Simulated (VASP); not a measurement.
The system is Co.

```
CELL_PARAMETERS angstrom
0.00000 1.76910 1.76910
1.76910 0.00000 1.76910
1.76910 1.76910 0.00000
ATOMIC_POSITIONS crystal
Co 0.00000 0.00000 0.00000
```

```yaml
Program: VASP 6.6.1
Task: relaxation of cell and atoms
Functional: revPBE
Potentials_or_basis: VASP PAW PBE potentials, release 64 (Co)
Cutoff: 600 eV
k_mesh: 15 × 15 × 15
Occupations: fermi-dirac, width 0.1 eV
Spin: no spin polarisation
```

At the start: pressure -11.1 GPa; volume 11.07 Å³/atom.

Task: How do energy, volume and symmetry change on relaxing?

Result: Over 3 steps the energy falls by 21.8 meV/atom and the volume is 10.49 Å³/atom (-5.3 %); space group Fm-3m (No. 225, to 0.05 Å).

Step by step:
```csv
step,energy change (eV),largest force (eV/Å),pressure (GPa),volume (Å³)
1,0.0000,0.0000,-11.15,11.07
2,0.0062,0.0000,15.91,9.88
3,-0.0218,0.0000,-0.09,10.49
```

Final structure:
```cif
data_structure
_symmetry_space_group_name_H-M 'P 1'
_symmetry_Int_Tables_number 1
_cell_length_a 2.4570
_cell_length_b 2.4570
_cell_length_c 2.4570
_cell_angle_alpha 60.000
_cell_angle_beta 60.000
_cell_angle_gamma 60.000
_cell_volume 10.49
loop_
_atom_site_label
_atom_site_type_symbol
_atom_site_fract_x
_atom_site_fract_y
_atom_site_fract_z
_atom_site_occupancy
Co1 Co 0.00000 0.00000 0.00000 1
```

Caveat: the PAW data sets were made with another functional, which shifts forces and pressure a little; the run has no spin polarisation.

The revPBE cell relaxation behind this took 47 s on one MPI rank of Intel Xeon 8259CL. Launch command: `mpirun -np 1 vasp_std > vasp.out`. The host was shared with other jobs, which can slow a run.
